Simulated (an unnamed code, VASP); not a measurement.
## Two plane-wave programs on Ge

Contents of POSCAR:

```
Ge
1.0
    0.0000000000      2.8994892500      2.9702085000
    2.8994892500      0.0000000000      2.9702085000
    2.8994892500      2.8994892500      0.0000000000
Ge
2
Direct
    0.5000000000      0.5000000000      0.5000000000
    0.7500000000      0.7500000000      0.7500000000
```

File INCAR.step1:

```
PREC     = Accurate       # precision mode
ENCUT    = 520            # plane-wave cutoff, eV
ISMEAR   = 0              # smearing method
SIGMA    = 0.05           # smearing width, eV
LREAL    = False          # projectors in reciprocal space
LASPH    = True           # aspherical terms in the spheres
NELM     = 100            # most SCF steps
NBANDS   = 21             # bands
GGA      = PE             # functional
ALGO     = Normal         # electronic algorithm
EDIFF    = 1E-4           # SCF threshold, eV
LWAVE    = True           # write WAVECAR
LCHARG   = False          # write CHGCAR
```

INCAR.step2

```
PREC     = Accurate       # precision mode
ENCUT    = 520            # plane-wave cutoff, eV
EDIFF    = 1E-7           # SCF threshold, eV
ISMEAR   = 0              # smearing method
SIGMA    = 0.05           # smearing width, eV
LREAL    = False          # projectors in reciprocal space
LASPH    = True           # aspherical terms in the spheres
NELM     = 100            # most SCF steps
ALGO     = Normal         # electronic algorithm
ISIF     = 2              # what is computed and relaxed
LWAVE    = False          # write WAVECAR
LCHARG   = False          # write CHGCAR
METAGGA  = R2SCAN         # meta-GGA
LMIXTAU  = True         
NBANDS   = 21             # bands
ISTART   = 1
```

File KPOINTS:

```
Automatic mesh
0
Gamma
  10 10 10
```

Input for the unnamed code:

```yaml
crystal:
  lattice:
    - [0.0, 2.89948925, 2.9702085]
    - [2.89948925, 0.0, 2.9702085]
    - [2.89948925, 2.89948925, 0.0]
  atoms:
    - { symbol: Ge, position: [0.5, 0.5, 0.5] }
    - { symbol: Ge, position: [0.75, 0.75, 0.75] }
basis:
  ecutwfc: 500
kpoints:
  mp_grid: { grid: [10, 10, 10] }
hamiltonian:
  xc: r2scan
scf:
  occupations: { method: gaussian, width: 0.05 }
output:
  forces: true
  stress: true
  eigenvalues: true
```

Change from the starting cell: strain +0.025 along x and y, +0.050 along z, atoms carried along.

Alike in both runs: task single point; functional r2SCAN; k mesh 10 × 10 × 10; occupations gaussian, width 0.05 eV; no spin polarisation.

|  | VASP | unnamed code |
| --- | --- | --- |
| version | VASP 6.6.1 | unnamed code |
| potentials or method | VASP PAW PBE potentials, release 64 (Ge_d) | scalar-relativistic, plane waves, PAW |
| plane-wave cutoff (eV) | 520 | 500 |
| valence electrons in the cell | 28 | 28 |

The unnamed code gave:

| Property | Result |
| --- | --- |
| gap on the k mesh at the Fermi level (eV) | none |
| pressure (GPa) | -5.1 |
| traceless stress, the component that is largest in VASP (GPa) | -1.25 |

Question: What did VASP give for the same quantities?

Answer: gap on the k mesh at the Fermi level (eV): none; pressure (GPa): -5.1; traceless stress, the component that is largest in VASP (GPa): -1.23.

VASP's potentials were made for PBE, not for r2SCAN. A gap of «none» marks a metal or a gap that the smearing closes. With one functional, cell and mesh, what is left measures potentials, basis and numerics.

Cost of the runs:

- unnamed code: 5.4 s of wall time on 1 thread of an Intel Xeon 6975P-C (Granite Rapids), started by `dft run input.yaml --threads 1 --pin off --max-ram 2560MiB --backend cpu --events-out ev --progress --plain --runs-dir out`.

Each run was timed once on a host shared with other jobs, which can slow it. A time includes anything else that the run computed. The unnamed code was a development build.
